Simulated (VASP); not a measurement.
# MnO: single point with r2SCAN

Crystal: MnO.

```
Mn O
1.0
     2.93114   -1.69378    0.00000
     2.93114    1.69378    0.00000
    -1.95781    0.00000    2.77233
Mn O
1 1
Direct
  0.50020 0.50020 0.50067
  0.74980 0.74980 0.24934
```

| Item | Value |
| --- | --- |
| Program | VASP 6.6.1 |
| Task | single point |
| Functional | r2SCAN |
| Potentials or basis | VASP PAW PBE potentials, release 64 (Mn_pv, O) |
| Cutoff | 520 eV |
| k mesh | 9 × 9 × 9 |
| Occupations | fermi-dirac, width 0.05 eV |
| Spin | collinear spin, ferromagnetic start |
| Starting moments | [4.0, 0.0] μB |

| Quantity | Value |
| --- | --- |
| Pressure | -1.4 GPa |
| Net moment | 5.00 μB per cell |
| Site moments | Mn +4.49; O +0.18 μB |
| Valence electrons inside the program's atomic spheres | Mn 11.38; O 5.03 |

Forces on the atoms (eV/Å):
```
Mn   0.002  0.000  0.000
O   -0.002  0.000  0.000
```

Stress tensor (GPa, compression positive):
```
-1.30  0.00  0.03
 0.00 -1.29  0.00
 0.03  0.00 -1.52
```

Levels at points of the mesh, in eV from the Fermi level:
Spin up:
| k point | band 8 | band 9 | band 10 | band 11 | band 12 | band 13 | band 14 | band 15 | band 16 | band 17 |
| --- | --- | --- | --- | --- | --- | --- | --- | --- | --- | --- |
| (0.00, 0.00, 0.00) | -3.00 | -2.99 | -1.06 | -0.05 | -0.05 | -0.05 | 12.74 | 12.81 | 12.82 | 17.66 |
Spin down:
| k point | band 5 | band 6 | band 7 | band 8 | band 9 | band 10 |
| --- | --- | --- | --- | --- | --- | --- |
| (0.00, 0.00, 0.00) | -4.56 | -4.55 | -4.54 | 0.53 | 2.78 | 2.79 |

It took 7 min on 1 thread of Intel(R) Xeon(R) 6975P-C (Granite Rapids), on a shared host, peak memory 0.31 GiB.

Caveat: the PAW data sets were made with another functional, which shifts forces and pressure a little; a cell with one magnetic atom can't hold antiferromagnetic order, which such compounds often take; semilocal functionals often make such compounds metallic where correlation or magnetic order opens a gap, which also shifts bond lengths.
